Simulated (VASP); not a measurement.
# RaSi2 in VASP: notebook

Runs on RaSi2. Level: PBEsol. Tasks: single point.

Everything below comes from runs of VASP 6.6.1. Logs are shortened: lines on timing, memory, paths and dates and some standing lists are left out, and cuts for length are marked.

## Step 1: The cell of the first run

It takes space group I4/mmm (No. 139, tetragonal). The conventional cell has a = 5.199 Å, b = 5.199 Å, c = 7.573 Å, α = 90.00°, β = 90.00°, γ = 90.00°. Within 4.2 Å of Ra (site symmetry 4/mmm) lie 8 Si at 3.22 Å. Si (site symmetry -4m2) has 4 Ra at 3.22 Å and 6 Si at 3.68 to 3.79 Å within 4.2 Å.

## Step 2: Single point, PBEsol

The input, INCAR:

```
  PREC = Accurate
  ENCUT = 500
  EDIFF = 1E-6
  ISMEAR = 0
  SIGMA = 0.05
  LREAL = F
  LASPH = T
  NELM = 120
  ALGO = Normal
  ISIF = 2
  LWAVE = F
  LCHARG = F
  GGA = PS
  NBANDS = 16
  GGA_COMPAT = F
```

The input, KPOINTS:

```
regular mesh
0
Gamma
  8 8 8
```

The input, POSCAR:

```
RaSi2
1.0
    0.0000000000      3.6759925536      3.7862723302
    3.6759925536      0.0000000000      3.7862723302
    3.6759925536      3.6759925536      0.0000000000
Ra Si
1 2
Direct
    0.0000000000      0.0000000000      0.0000000000
    0.2500000000      0.2500000000      0.2500000000
    0.7500000000      0.7500000000      0.7500000000
```

Potentials or basis: VASP PAW PBE potentials, release 64 (Ra_sv, Si).

Started as:

```
$ cat potpaw_PBE.64/Ra_sv/POTCAR potpaw_PBE.64/Si/POTCAR > POTCAR
$ mpirun -np 1 vasp_std > vasp.out
```

OUTCAR:

```text
PREC = Accurate
   ENCUT = 500
   EDIFF = 1E-6
   ISMEAR = 0
   LREAL = F
   LASPH = T
   NELM = 120
   ISIF = 2
   GGA = PS

 ion  position               nearest neighbor table
   1  0.000  0.000  0.000-   3 3.22   3 3.22   3 3.22   2 3.22   3 3.22   2 3.22   2 3.22   2 3.22

   2  0.250  0.250  0.250-   1 3.22   1 3.22   1 3.22   1 3.22
   3  0.750  0.750  0.750-   1 3.22   1 3.22   1 3.22   1 3.22

  LATTYP: Found a body centered tetragonal cell.
 ALAT       =     5.1986385245
 C/A-ratio  =     1.4566399692

  Lattice vectors:

 A1 = (  -3.6759925536,   0.0000000000,   3.7862723302)
 A2 = (   3.6759925536,   0.0000000000,   3.7862723302)
 A3 = (   0.0000000000,   3.6759925536,  -3.7862723302)

Analysis of symmetry for initial positions (statically):
=====================================================================
 Subroutine PRICEL returns:
 Original cell was already a primitive cell.

 Routine SETGRP: Setting up the symmetry group for a
 body centered tetragonal supercell.

 Subroutine GETGRP returns: Found 16 space group operations
 (whereof 16 operations were pure point group operations)
 out of a pool of 16 trial point group operations.

The static configuration has the point symmetry D_4h.

Analysis of symmetry for dynamics (positions and initial velocities):
=====================================================================
 Subroutine PRICEL returns:
 Original cell was already a primitive cell.

 Routine SETGRP: Setting up the symmetry group for a
 body centered tetragonal supercell.

 Subroutine GETGRP returns: Found 16 space group operations
 (whereof 16 operations were pure point group operations)
 out of a pool of 16 trial point group operations.

The dynamic configuration has the point symmetry D_4h.

 Subroutine INISYM returns: Found 16 space group operations
 (whereof 16 operations are pure point group operations),
 and found     1 'primitive' translations

----------------------------------------------------------------------------------------

                                     Primitive cell

  volume of cell :     102.3272

  direct lattice vectors                    reciprocal lattice vectors
     0.000000000  3.675992554  3.786272330    -0.136017686  0.136017686  0.132056006
     3.675992554  0.000000000  3.786272330     0.136017686 -0.136017686  0.132056006
     3.675992554  3.675992554  0.000000000     0.136017686  0.136017686 -0.132056006

  length of vectors
     5.277194275  5.277194275  5.198638524     0.233324689  0.233324689  0.233324689

  position of ions in fractional coordinates (direct lattice)
     0.000000000  0.000000000  0.000000000
     0.250000000  0.250000000  0.250000000
     0.750000000  0.750000000  0.750000000

  ion indices of the primitive-cell ions
   primitive index   ion index
                 1           1
                 2           2
                 3           3

----------------------------------------------------------------------------------------

 KPOINTS: regular mesh

Automatic generation of k-mesh.
 Grid dimensions read from file:
 generate k-points for:    8    8    8

 Generating k-lattice:

  Cartesian coordinates                     Fractional coordinates (reciprocal lattice)
    -0.017002211  0.017002211  0.016507001     0.125000000 -0.000000000  0.000000000
     0.017002211 -0.017002211  0.016507001    -0.000000000  0.125000000  0.000000000
     0.017002211  0.017002211 -0.016507001     0.000000000  0.000000000  0.125000000

  Length of vectors
     0.029165586  0.029165586  0.029165586

  Shift w.r.t. Gamma in fractional coordinates (k-lattice)
     0.000000000  0.000000000  0.000000000

 Subroutine IBZKPT returns following result:
 ===========================================

 Found     59 irreducible k-points:

 Following reciprocal coordinates:
            Coordinates               Weight
  0.000000  0.000000  0.000000      1.000000
  0.125000  0.000000  0.000000      8.000000
  0.250000  0.000000  0.000000      8.000000
  0.375000  0.000000  0.000000      8.000000
  0.500000  0.000000  0.000000      4.000000
  0.125000  0.125000  0.000000      2.000000
[... 16 lines left out ...]
  0.250000  0.000000  0.125000     16.000000
  0.375000  0.000000  0.125000     16.000000
 [... further k-points ...]
   k-points           NKPTS =     59   k-points in BZ     NKDIM =     59   number of bands    NBANDS=     16
   number of dos      NEDOS =    301   number of ions     NIONS =      3
   total plane-waves  NPLWV =  64000
   dimension x,y,z NGX =    40 NGY =   40 NGZ =   40
   dimension x,y,z NGXF=    80 NGYF=   80 NGZF=   80
   ions per type =               1   2
   NGX,Y,Z   is equivalent  to a cutoff of  12.60, 12.60, 12.79 a.u.
   NGXF,Y,Z  is equivalent  to a cutoff of  25.20, 25.20, 25.58 a.u.
 SYSTEM =  unknown system
   PREC   = accura    normal or accurate (medium, high low for compatibility)
   ISTART =      0    job   : 0-new  1-cont  2-samecut
   ICHARG =      2    charge: 1-file 2-atom 10-const
   ISPIN  =      1    spin polarized calculation?
   LNONCOLLINEAR =      F non collinear calculations
   LSORBIT =      F    spin-orbit coupling
   LASPH  =      T    aspherical Exc in radial PAW
   ENCUT  =  500.0 eV  36.75 Ry    6.06 a.u.   9.62  9.62  9.48*2*pi/ulx,y,z
   NELM   =    120;   NELMIN=  2; NELMDL= -5     # of ELM steps
   EDIFF  = 0.1E-05   stopping-criterion for ELM
   LREAL  =      F    real-space projection
   EDIFFG = 0.1E-04   stopping-criterion for IOM
   NSW    =      0    number of steps for IOM
   IBRION =     -1    ionic relax: 0-MD 1-quasi-New 2-CG
   NFREE  =      0    steps in history (QN), initial steepest desc. (CG)
   ISIF   =      2    stress and relaxation
   ISYM   =      2    0-nonsym 1-usesym 2-fastsym
   POTIM  = 0.5000    time-step for ionic-motion
   TEBEG  =    0.0;   TEEND  =   0.0 temperature during run
   PSTRESS=    0.0 pullay stress
   NELECT =      18.0000    total number of electrons
   NUPDOWN=      -1.0000    fix difference up-down
   EMIN   =  10.00;   EMAX   =-10.00  energy-range for DOS
[... 5 lines left out ...]
     AMIX     =   0.40;   BMIX     =  1.00
     AMIX_MAG =   1.60;   BMIX_MAG =  1.00
  volume/ion in A,a.u.               =      34.11       230.18
  Fermi-wavevector in a.u.,A,eV,Ry     =   0.917280  1.733408 11.447980  0.841403
[... 40 lines left out ...]
      6      -2.0969      2.00000
[... 8 lines left out ...]
     15       8.5218      0.00000
     16       9.5860      0.00000

 k-point     2 :       0.1250    0.0000    0.0000
  band No.  band energies     occupation
      1     -25.7827      2.00000
      2      -7.8601      2.00000
      3      -7.7631      2.00000
      4      -7.7439      2.00000
      5      -4.5848      2.00000
      6      -2.2844      2.00000
[... 8 lines left out ...]
     15       8.7055      0.00000
     16       9.0983      0.00000

 k-point     3 :       0.2500    0.0000    0.0000
  band No.  band energies     occupation
      1     -25.7800      2.00000
      2      -8.0880      2.00000
      3      -7.7891      2.00000
      4      -7.7645      2.00000
      5      -4.1205      2.00000
      6      -2.5593      2.00000
[... 8 lines left out ...]
     15       7.6607      0.00000
     16       9.2320      0.00000

 k-point     4 :       0.3750    0.0000    0.0000
  band No.  band energies     occupation
      1     -25.7774      2.00000
      2      -8.2763      2.00000
      3      -7.8135      2.00000
      4      -7.7848      2.00000
      5      -3.8372      2.00000
      6      -2.5218      2.00000
[... 8 lines left out ...]
     15       7.5649      0.00000
     16       9.7601      0.00000

 k-point     5 :       0.5000    0.0000    0.0000
  band No.  band energies     occupation
      1     -25.7762      2.00000
      2      -8.3460      2.00000
      3      -7.8235      2.00000
      4      -7.7931      2.00000
      5      -3.8023      2.00000
      6      -2.3782      2.00000
[... 8 lines left out ...]
     15       8.2428      0.00000
     16       9.2897      0.00000

 k-point     6 :       0.1250    0.1250    0.0000
  band No.  band energies     occupation
      1     -25.7824      2.00000
      2      -7.8944      2.00000
      3      -7.7575      2.00000
      4      -7.7575      2.00000
      5      -4.5082      2.00000
      6      -2.3215      2.00000
[... 8 lines left out ...]
     15       8.8006      0.00000
     16       9.2170      0.00000

 k-point     7 :       0.2500    0.1250    0.0000
  band No.  band energies     occupation
      1     -25.7803      2.00000
      2      -8.0584      2.00000
      3      -7.7933      2.00000
      4      -7.7814      2.00000
      5      -4.1009      2.00000
      6      -2.5667      2.00000
[... 8 lines left out ...]
     15       7.9796      0.00000
     16       8.7906      0.00000

 k-point     8 :       0.3750    0.1250    0.0000
  band No.  band energies     occupation
      1     -25.7776      2.00000
      2      -8.2287      2.00000
      3      -7.8468      2.00000
      4      -7.8016      2.00000
      5      -3.7143      2.00000
      6      -2.6447      2.00000
[... 8 lines left out ...]
     15       8.1243      0.00000
     16       9.1261      0.00000

 k-point     9 :       0.5000    0.1250    0.0000
  band No.  band energies     occupation
      1     -25.7760      2.00000
      2      -8.3156      2.00000
      3      -7.8915      2.00000
      4      -7.8064      2.00000
      5      -3.6250      2.00000
      6      -2.4802      2.00000
[... 8 lines left out ...]
     15       8.4460      0.00000
     16       9.3957      0.00000
[... 172 lines left out ...]
 k-point    19 :       0.5000    0.3750    0.0000
  band No.  band energies     occupation
      1     -25.7746      2.00000
      2      -8.3765      2.00000
      3      -7.9264      2.00000
      4      -7.8696      2.00000
      5      -3.0904      2.00000
      6      -2.6541      2.00000
[... 8 lines left out ...]
     15       8.9145      0.00000
     16       8.9420      0.00000

 k-point    20 :      -0.3750    0.3750    0.0000
  band No.  band energies     occupation
      1     -25.7743      2.00000
      2      -8.2987      2.00000
      3      -8.0520      2.00000
      4      -7.8534      2.00000
      5      -3.0223      2.00000
      6      -2.6721      2.00000
[... 8 lines left out ...]
     15       8.5394      0.00000
     16       9.0657      0.00000

 k-point    21 :       0.5000    0.5000    0.0000
  band No.  band energies     occupation
      1     -25.7743      2.00000
      2      -8.4250      2.00000
      3      -7.8824      2.00000
      4      -7.8824      2.00000
      5      -3.1716      2.00000
      6      -2.4875      2.00000
[... 8 lines left out ...]
     15       8.2684      0.00000
     16       8.9598      0.00000

 k-point    22 :       0.1250    0.0000    0.1250
  band No.  band energies     occupation
      1     -25.7823      2.00000
      2      -7.8631      2.00000
      3      -7.7868      2.00000
      4      -7.7611      2.00000
      5      -4.5029      2.00000
      6      -2.3640      2.00000
[... 8 lines left out ...]
     15       8.8514      0.00000
     16       9.0954      0.00000

 k-point    23 :       0.2500    0.0000    0.1250
  band No.  band energies     occupation
      1     -25.7801      2.00000
      2      -8.0381      2.00000
      3      -7.8100      2.00000
      4      -7.7873      2.00000
      5      -4.0902      2.00000
      6      -2.6294      2.00000
[... 8 lines left out ...]
     15       7.9740      0.00000
     16       8.8162      0.00000

 k-point    24 :       0.3750    0.0000    0.1250
  band No.  band energies     occupation
      1     -25.7774      2.00000
      2      -8.2188      2.00000
      3      -7.8431      2.00000
      4      -7.8168      2.00000
      5      -3.7044      2.00000
      6      -2.7001      2.00000
[... 8 lines left out ...]
     15       8.0771      0.00000
     16       9.0275      0.00000

 [... further k-points ...]

------------------------ aborting loop because EDIFF is reached ----------------------------------------

  FORCE on cell =-STRESS in cart. coord.  units (eV):
  Direction    XX          YY          ZZ          XY          YZ          ZX
  --------------------------------------------------------------------------------------
  -------------------------------------------------------------------------------------
  Total       -0.6808326     -0.6808326     -0.1788916      0.0000000      0.0000000      0.0000000
  in kB      -10.6600647    -10.6600647     -2.8009765      0.0000000      0.0000000      0.0000000
  external PRESSURE =      -8.0403686 kB  Pullay stress =       0.0000000 kB

 VOLUME and BASIS-vectors are now :
 -----------------------------------------------------------------------------
  energy-cutoff  :      500.00
  volume of cell :      102.33
      direct lattice vectors                 reciprocal lattice vectors
     0.000000000  3.675992554  3.786272330    -0.136017686  0.136017686  0.132056006
     3.675992554  0.000000000  3.786272330     0.136017686 -0.136017686  0.132056006
     3.675992554  3.675992554  0.000000000     0.136017686  0.136017686 -0.132056006

 POSITION                                       TOTAL-FORCE (eV/Angst)
 -----------------------------------------------------------------------------------
      0.00000      0.00000      0.00000         0.000000     -0.000000      0.000000
      1.83800      1.83800      1.89314        -0.000000     -0.000000      0.000000
      5.51399      5.51399      5.67941         0.000000      0.000000      0.000000
 -----------------------------------------------------------------------------------
    total drift:                               -0.000000      0.000000      0.000000

  FREE ENERGIE OF THE ION-ELECTRON SYSTEM (eV)
  ---------------------------------------------------
  free  energy   TOTEN  =       -10.3110283033 eV

  energy  without entropy=      -10.3075019035  energy(sigma->0) =      -10.30926510
```

Run time: 2.5 min. Hardware: 1 thread of Intel Xeon 8259CL, shared host; peak memory 0.32 GiB.

What came out:

```
Free energy            : -10.3110 eV
Pressure               : -0.8 GPa
Band gap on the k mesh : zero (bands 9 and 10 overlap by 0.45 eV)
```

Stress tensor (GPa, compression positive):
```
-1.07  0.00  0.00
 0.00 -1.07  0.00
 0.00  0.00 -0.28
```

Levels at points of the mesh, in eV from the Fermi level:
```tsv
k point	band 7	band 8	band 9	band 10	band 11	band 12
(0.00, 0.00, 0.00)	-1.73	-1.73	-1.62	1.62	1.94	1.94
(0.50, 0.00, 0.00)	-1.08	-1.02	0.01	0.17	0.75	0.82
(0.50, 0.50, 0.00)	-2.63	-0.34	-0.34	1.43	1.43	2.35
(0.50, 0.00, 0.50)	-2.67	-0.42	-0.19	1.14	1.56	2.64
```

Caveat: the PAW data sets were made with another functional, which shifts forces and pressure a little; spin-orbit coupling is left out, which moves the levels of the heavy elements.

## Step 3: Single point, PBEsol (32.80 Å³/atom)

This run uses another cell than the first one, of 32.80 Å³/atom.

The input, INCAR:

```
SYSTEM = RaSi2
PREC = Accurate
ENCUT = 500
EDIFF = 1E-6
ISMEAR = 0
SIGMA = 0.05
LREAL = .False.
LASPH = .True.
NELM = 120
ALGO = Normal
ISIF = 2
LWAVE = .False.
LCHARG = .True.
GGA = PS
LELF = .True.
LVHAR = .True.
NBANDS = 16
GGA_COMPAT = .False.
```

The input, KPOINTS:

```
regular mesh
0
Gamma
  4 4 4
  0 0 0
```

The input, POSCAR:

```
RaSi2
1.0
    0.0000000000      3.6644321171      3.6644321171
    3.6644321171      0.0000000000      3.6644321171
    3.6644321171      3.6644321171      0.0000000000
Ra Si
1 2
Direct
    0.0000000000      0.0000000000      0.0000000000
    0.2500000000      0.2500000000      0.2500000000
    0.7500000000      0.7500000000      0.7500000000
```

Potentials or basis: VASP PAW PBE potentials, release 64 (Ra_sv, Si).

Started as:

```
$ cat potpaw_PBE.64/Ra_sv/POTCAR potpaw_PBE.64/Si/POTCAR > POTCAR
$ mpirun -np 1 vasp_std > vasp.out
```

It took 25 s on 1 thread of Intel Xeon 8259CL, shared host; peak memory 0.24 GiB.

Results (log left out):

```yaml
Free_energy: -10.3587 eV
Pressure: 0.1 GPa
Band_gap_on_the_k_mesh: zero (bands 9 and 10 overlap by 0.41 eV)
```

Levels at points of the mesh, in eV from the Fermi level:
```
           k point  band 5  band 6  band 7  band 8  band 9  band 10  band 11  band 12  band 13  band 14
(0.00, 0.00, 0.00)   -7.94   -5.09   -1.76   -1.76   -1.76     1.90     1.90     1.90     2.91     2.91
(0.50, 0.00, 0.00)   -6.91   -5.31   -1.10   -1.10    0.09     0.21     0.86     0.86     4.02     4.02
(0.50, 0.50, 0.00)   -6.36   -5.35   -2.73   -0.25   -0.25     1.44     1.44     2.65     2.71     5.16
```

Caveat: the k points lie up to 0.37 Å⁻¹ apart; the PAW data sets were made with another functional, which shifts forces and pressure a little; spin-orbit coupling is left out, which moves the levels of the heavy elements.

## Step 4: Single point, PBEsol (33.35 Å³/atom)

This run uses another cell than the first one, of 33.35 Å³/atom.

The input, INCAR:

```
SYSTEM = RaSi2
ALGO     = Normal         ! electronic algorithm
EDIFF    = 1E-6           ! SCF threshold, eV
ENCUT    = 500            ! plane-wave cutoff, eV
GGA      = PS             ! functional
GGA_COMPAT= .False.      
ISIF     = 2              ! what is computed and relaxed
ISMEAR   = 0              ! smearing method
LASPH    = .True.         ! aspherical terms in the spheres
LCHARG   = .False.        ! write CHGCAR
LREAL    = .False.        ! projectors in reciprocal space
LWAVE    = .False.        ! write WAVECAR
NBANDS   = 16             ! bands
NELM     = 120            ! most SCF steps
PREC     = Accurate       ! precision mode
SIGMA    = 0.05           ! smearing width, eV
```

The input, KPOINTS:

```
k-points
0
Gamma
  4 4 4
  0 0 0
```

The input, POSCAR:

```
RaSi2
1.0
    0.0000000000      3.6846656844      3.6846656844
    3.6846656844      0.0000000000      3.6846656844
    3.6846656844      3.6846656844      0.0000000000
Ra Si
1 2
Direct
    0.0000000000      0.0000000000      0.0000000000
    0.2500000000      0.2500000000      0.2500000000
    0.7500000000      0.7500000000      0.7500000000
```

Started as:

```
$ cat potpaw_PBE.64/Ra_sv/POTCAR potpaw_PBE.64/Si/POTCAR > POTCAR
$ mpirun -np 1 vasp_std > vasp.out
```

Wall time 17 s (1 thread of Intel Xeon 8259CL, shared host); peak memory 0.24 GiB.

Results (log left out):

* Free energy: -10.3570 eV
* Pressure: -0.4 GPa
* Band gap on the k mesh: zero (bands 9 and 10 overlap by 0.39 eV)

Levels at points of the mesh, in eV from the Fermi level:
```csv
k point,band 5,band 6,band 7,band 8,band 9,band 10,band 11,band 12,band 13,band 14
"(0.00, 0.00, 0.00)",-7.91,-5.12,-1.72,-1.72,-1.72,1.88,1.88,1.88,2.92,2.92
"(0.50, 0.00, 0.00)",-6.88,-5.36,-1.07,-1.07,0.06,0.20,0.83,0.83,4.01,4.01
"(0.50, 0.50, 0.00)",-6.35,-5.40,-2.69,-0.27,-0.27,1.41,1.41,2.61,2.70,5.17
```

Caveat: the k points lie up to 0.37 Å⁻¹ apart; the PAW data sets were made with another functional, which shifts forces and pressure a little; spin-orbit coupling is left out, which moves the levels of the heavy elements.

## Step 5: Summary

```tsv
cell	k mesh	gap on the mesh (eV)	pressure (GPa)
a = 5.277, b = 5.277, c = 5.199 Å, angles 60.5, 60.5, 59.0°, 3 atoms	8 × 8 × 8	none	-0.8
a = 5.182 Å, angles 60.0°, 3 atoms	4 × 4 × 4	none	0.1
a = 5.211 Å, angles 60.0°, 3 atoms	4 × 4 × 4	none	-0.4
```

Alike in all rows: task single point; level PBEsol; potentials or basis VASP PAW PBE potentials, release 64 (Ra_sv, Si); no spin polarisation; cutoff (eV) 500; smearing gaussian 0.05 eV.

Caveats: some runs use coarse meshes; the PAW data sets were made with another functional, which shifts forces and pressure a little; spin-orbit coupling is left out, which moves the levels of the heavy elements.

Absolute energies hang on the potentials; compare differences alone.
